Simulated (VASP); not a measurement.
Set up this calculation in VASP 6.6.1, as the native input.

```
Task                   : single point
Functional             : LDA
Potentials or basis    : VASP PAW LDA potentials, release 64 (Hg, Te)
Cutoff                 : 500 eV
k mesh                 : 4 × 4 × 2
Occupations            : gaussian, width 0.01 eV
Spin                   : no spin polarisation
Dipole correction      : no
Further INCAR settings : ALGO = Normal; EDIFF = 1e-06; NBANDS = 36
```

The structure of HgTe lies in POSCAR:

```
HgTe
1.0
    4.6629260000      0.0000000000      0.0000000000
   -2.3314630000      4.0382120000      0.0000000000
    0.0000000000      0.0000000000     10.4080030000
Hg Te
3 3
Direct
    0.6883190000      0.6883190000      0.0000000000
    0.3116810000      0.0000000000      0.6666666667
    0.0000000000      0.3116810000      0.3333333333
    0.5137170000      0.5137170000      0.5000000000
    0.4862830000      0.0000000000      0.1666666667
    0.0000000000      0.4862830000      0.8333333333
```

One way to write it, as run:

INCAR

```
  PREC = Accurate
  ENCUT = 500
  EDIFF = 1E-6
  ISMEAR = 0
  SIGMA = 0.01
  LREAL = F
  LASPH = T
  NELM = 120
  ALGO = Normal
  ISIF = 2
  LWAVE = F
  LCHARG = F
  GGA = CA
  NBANDS = 36
  GGA_COMPAT = F
```

KPOINTS

```
Automatic mesh
0
Gamma
  4 4 2
```

Potentials or basis: VASP PAW LDA potentials, release 64 (Hg, Te).

Run with:

```console
$ cat potpaw_LDA.64/Hg/POTCAR potpaw_LDA.64/Te/POTCAR > POTCAR
$ mpirun -np 1 vasp_std > vasp.out
```

It gave:

- Pressure: -2.8 GPa
- Largest force: 0.076 eV/Å
- Band gap on the k mesh: 0.60 eV (least direct gap 0.77 eV)

Caveat: spin-orbit coupling is left out, which moves the levels of the heavy elements.

Run time: 57 s on 1 thread of Intel Xeon 8481C (shared host), peak memory 0.26 GiB.
